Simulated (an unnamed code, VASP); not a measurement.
Li8P3: VASP beside the unnamed code

```
CELL_PARAMETERS angstrom
10.03766 0.00000 0.00000
0.00000 10.03766 0.00000
0.00000 0.00000 4.74930
ATOMIC_POSITIONS crystal
Li 0.50000 0.50000 0.50000
Li 0.71626 0.42207 0.00000
Li 0.28374 0.57793 0.00000
Li 0.42207 0.28374 0.00000
Li 0.57793 0.71626 0.00000
Li 0.00000 0.00000 0.50000
Li 0.07793 0.78374 0.00000
Li 0.92207 0.21626 0.00000
Li 0.78374 0.92207 0.00000
Li 0.21626 0.07793 0.00000
Li 0.83234 0.66766 0.50000
Li 0.00000 0.50000 0.00000
Li 0.16766 0.33234 0.50000
Li 0.66766 0.16766 0.50000
Li 0.50000 0.00000 0.00000
Li 0.33234 0.83234 0.50000
P 0.50000 0.50000 0.00000
P 0.00000 0.00000 0.00000
P 0.83262 0.66738 0.00000
P 0.16738 0.33262 0.00000
P 0.66738 0.16738 0.00000
P 0.33262 0.83262 0.00000
```

Alike in both runs: functional PBE; k mesh 4 × 4 × 8; occupations gaussian, width 0.1 eV; no spin polarisation.

The unnamed code relaxed the structure, and its values are those at the end. VASP's run is a single point on that final structure, the one shown.

|  | VASP | unnamed code |
| --- | --- | --- |
| version | VASP 6.6.1 | unnamed code |
| potentials or method | VASP PAW PBE potentials, release 64 (Li_sv, P) | scalar-relativistic, plane waves, PAW |
| plane-wave cutoff (eV) | 520 | 420 |
| valence electrons in the cell | 78 | 78 |

The unnamed code gave:

| Quantity | Value |
| --- | --- |
| gap on the k mesh at the Fermi level (eV) | none |
| rms of the force components (eV/Å) | 0.001 |

Estimate VASP's values.

gap on the k mesh at the Fermi level (eV): none; rms of the force components (eV/Å): 0.004.

A gap of «none» marks a metal or a gap that the smearing closes. With one functional, cell and mesh, what is left measures potentials, basis and numerics.

Noted on VASP's run: the cutoff is under 1.25 times that of the potentials, so the pressure is a little rough.

Time and hardware:

|  | VASP | unnamed code |
| --- | --- | --- |
| wall time | not given | 47 min |
| run on | 1 core | 1 thread |
| processor | Intel Xeon 6975P-C (Granite Rapids) | Arm Neoverse V1 |
| launch command | `mpirun -np 1 vasp_std > vasp.out` | `dft run input.yaml --threads 1 --pin off --max-ram 2560MiB --backend cpu --events-out ev --progress --plain --runs-dir out` |

Each time is that of a single run on a shared host, so it is rough. The unnamed code's time covers its whole relaxation, of 18 steps. The unnamed code was a development build. These times show the scale of the cost.
